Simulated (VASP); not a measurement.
# CrCd3S4 (P1) in VASP: further runs, part 2 of 2

VASP 6.6.1. The steps go on from the part before.

## Step 3: Single point, PBE, collinear spin

INCAR

```
ALGO = Normal ; EDIFF = 1E-6
ENCUT = 400 ; GGA = PE
GGA_COMPAT = F ; ISIF = 2
ISMEAR = 0 ; ISPIN = 2
LASPH = T ; LCHARG = F
LMAXMIX = 4 ; LORBIT = 11
LREAL = F ; LWAVE = F
MAGMOM = 3.82 -0.04 -0.03 -0.04 -0.04 0.01 0.01 0.01 ; NBANDS = 50
NELM = 200 ; PREC = Accurate
SIGMA = 0.01
```

KPOINTS

```
k-points
0
Gamma
  3 3 3
```

POSCAR

```
CrCd3S4
1.0
    5.8100000000      0.0000000000      0.0000000000
    0.0000000000      5.8100000000      0.0000000000
    0.0000000000      0.0000000000      5.8100000000
Cr S Cd
1 4 3
Direct
    0.9980368900      0.0065286900      0.0097648700
    0.2633747200      0.2478537400      0.2598569200
    0.2518729900      0.7390465200      0.7580656900
    0.7547382300      0.2595006400      0.7563521900
    0.7369558100      0.7482439800      0.2541840900
    0.0000249800      0.5074379500      0.4961157200
    0.4953755400      0.9921892200      0.5102339400
    0.5001506400      0.4928554600      0.9930396900
```

Potentials or basis: VASP PAW PBE potentials, release 64 (Cr_pv, S, Cd).

On the command line:

```console
> cat potpaw_PBE.64/Cr_pv/POTCAR potpaw_PBE.64/S/POTCAR potpaw_PBE.64/Cd/POTCAR > POTCAR
> mpirun -np 1 vasp_std > vasp.out
```

OUTCAR:

```text
EDIFF = 1E-6
   ENCUT = 400
   GGA = PE
   ISIF = 2
   ISMEAR = 0
   ISPIN = 2
   LASPH = T
   LORBIT = 11
   LREAL = F
   NELM = 200
   PREC = Accurate

 ion  position               nearest neighbor table
   1  0.998  0.007  0.010-   4 2.52   2 2.54   5 2.56   3 2.59
   2  0.263  0.248  0.260-   7 2.48   8 2.51   1 2.54   6 2.55
   3  0.252  0.739  0.758-   8 2.45   7 2.50   6 2.50   1 2.59
   4  0.755  0.260  0.756-   8 2.43   1 2.52   6 2.53   7 2.59
   5  0.737  0.748  0.254-   7 2.49   6 2.50   8 2.53   1 2.56
   6  0.000  0.507  0.496-   3 2.50   5 2.50   4 2.53   2 2.55
   7  0.495  0.992  0.510-   2 2.48   5 2.49   3 2.50   4 2.59
   8  0.500  0.493  0.993-   4 2.43   3 2.45   2 2.51   5 2.53

  LATTYP: Found a simple cubic cell.
 ALAT       =     5.8100000000

  Lattice vectors:

 A1 = (   5.8100000000,   0.0000000000,   0.0000000000)
 A2 = (   0.0000000000,   5.8100000000,   0.0000000000)
 A3 = (   0.0000000000,   0.0000000000,   5.8100000000)

Analysis of symmetry for initial positions (statically):
=====================================================================
 Subroutine PRICEL returns:
 Original cell was already a primitive cell.

 Routine SETGRP: Setting up the symmetry group for a
 simple cubic supercell.

 Subroutine GETGRP returns: Found  1 space group operations
 (whereof  1 operations were pure point group operations)
 out of a pool of 48 trial point group operations.

The static configuration has the point symmetry C_1 .

Analysis of symmetry for dynamics (positions and initial velocities):
=====================================================================
 Subroutine PRICEL returns:
 Original cell was already a primitive cell.

 Routine SETGRP: Setting up the symmetry group for a
[... 182 lines left out ...]
      2     -41.2917      1.00000
      3     -41.2588      1.00000
      4     -10.6997      1.00000
      5     -10.1434      1.00000
      6     -10.0930      1.00000
[... 703 lines left out ...]
     47       8.5672      0.00000
     48       8.9164      0.00000
 Fermi energy:         2.6863415482

 spin component 2

 k-point     1 :       0.0000    0.0000    0.0000
  band No.  band energies     occupation
      1     -37.6497      1.00000
      2     -37.5926      1.00000
      3     -37.4986      1.00000
      4     -10.7098      1.00000
      5     -10.1658      1.00000
      6     -10.1226      1.00000
[... 703 lines left out ...]
     47       8.8736      0.00000
     48       9.1264      0.00000
 [bands above 48 left out]

------------------------ aborting loop because EDIFF is reached ----------------------------------------

  FORCE on cell =-STRESS in cart. coord.  units (eV):
  Direction    XX          YY          ZZ          XY          YZ          ZX
  --------------------------------------------------------------------------------------
  -------------------------------------------------------------------------------------
  Total        1.4679815      1.3734844      1.3991913     -1.1055144     -0.3426459     -0.2441895
  in kB       11.9923075     11.2203371     11.4303435     -9.0312231     -2.7991597     -1.9948450
  external PRESSURE =      11.5476627 kB  Pullay stress =       0.0000000 kB

 VOLUME and BASIS-vectors are now :
 -----------------------------------------------------------------------------
  energy-cutoff  :      400.00
  volume of cell :      196.12
      direct lattice vectors                 reciprocal lattice vectors
     5.810000000  0.000000000  0.000000000     0.172117040  0.000000000  0.000000000
     0.000000000  5.810000000  0.000000000     0.000000000  0.172117040  0.000000000
     0.000000000  0.000000000  5.810000000     0.000000000  0.000000000  0.172117040

 POSITION                                       TOTAL-FORCE (eV/Angst)
 -----------------------------------------------------------------------------------
      5.79859      0.03793      0.05673         0.040838     -0.091143      0.019234
      1.53021      1.44003      1.50977        -0.995096     -0.379762     -0.625552
      1.46338      4.29386      4.40436        -0.859490      0.983995      0.472670
      4.38503      1.50770      4.39441         0.710723     -1.144379      0.159034
      4.28171      4.34730      1.47681         0.860503      0.578831     -0.652029
      0.00015      2.94821      2.88243         0.033435     -0.147264     -0.121712
      2.87813      5.76462      2.96446         0.228376      0.161921      0.296577
      2.90588      2.86349      5.76956        -0.019289      0.037801      0.451778
 -----------------------------------------------------------------------------------
    total drift:                               -0.001461     -0.000078     -0.002779

  FREE ENERGIE OF THE ION-ELECTRON SYSTEM (eV)
  ---------------------------------------------------
  free  energy   TOTEN  =       -31.8272937861 eV

  energy  without entropy=      -31.8265263899  energy(sigma->0) =      -31.82691009

 total charge

# of ion       s       p       d       tot
------------------------------------------
    1        0.215   6.138   4.060  10.413
    2        1.324   2.395   0.000   3.719
    3        1.323   2.402   0.000   3.725
    4        1.324   2.398   0.000   3.721
    5        1.324   2.396   0.000   3.719
    6        0.430   0.330   9.558  10.318
    7        0.432   0.336   9.558  10.327
    8        0.440   0.360   9.559  10.359
--------------------------------------------------
tot          6.810  16.756  32.735  56.301

 magnetization (x)

# of ion       s       p       d       tot
------------------------------------------
    1        0.040   0.033   3.588   3.661
    2        0.001  -0.044   0.000  -0.043
    3        0.002  -0.033   0.000  -0.031
    4        0.001  -0.044   0.000  -0.043
    5        0.001  -0.040   0.000  -0.039
    6        0.010   0.005  -0.001   0.014
    7        0.010   0.005  -0.001   0.014
    8        0.010   0.005  -0.001   0.014
--------------------------------------------------
tot          0.073  -0.112   3.585   3.545
```

Wall time 5.1 min (1 thread of Intel Xeon Platinum 8259CL at 2.50GHz (Skylake/Cascade Lake), shared host); peak memory 0.36 GiB.

Results:

```yaml
Free_energy: -31.8273 eV
Pressure: 1.2 GPa
Largest_force: 1.389 eV/Å
Band_gap_on_the_k_mesh: zero (filled and empty bands overlap)
Net_moment: 4.00 μB per cell
Site_moments: Cr +3.66; S -0.04, -0.03 (each value once); Cd +0.01 μB
Valence_electrons_inside_the_program's_atomic_spheres: Cr 10.41; S 3.72, 3.73 (each value once); Cd 10.32, 10.33, 10.36
```

Forces in eV/Å, atoms in the order of the input:
```
Cr   0.041 -0.091  0.019
S   -0.995 -0.380 -0.626
S   -0.859  0.984  0.473
S    0.711 -1.144  0.159
S    0.861  0.579 -0.652
Cd   0.033 -0.147 -0.122
Cd   0.228  0.162  0.297
Cd  -0.019  0.038  0.452
```

Caveat: the k points lie up to 0.36 Å⁻¹ apart; a cell with one magnetic atom can't hold antiferromagnetic order, which such compounds often take; forces of over 1 eV/Å act on the atoms, so gaps and moduli don't describe the material at rest. With open d or f shells a metallic result of PBE can be an artefact of self-interaction; +U or a hybrid may open a gap.
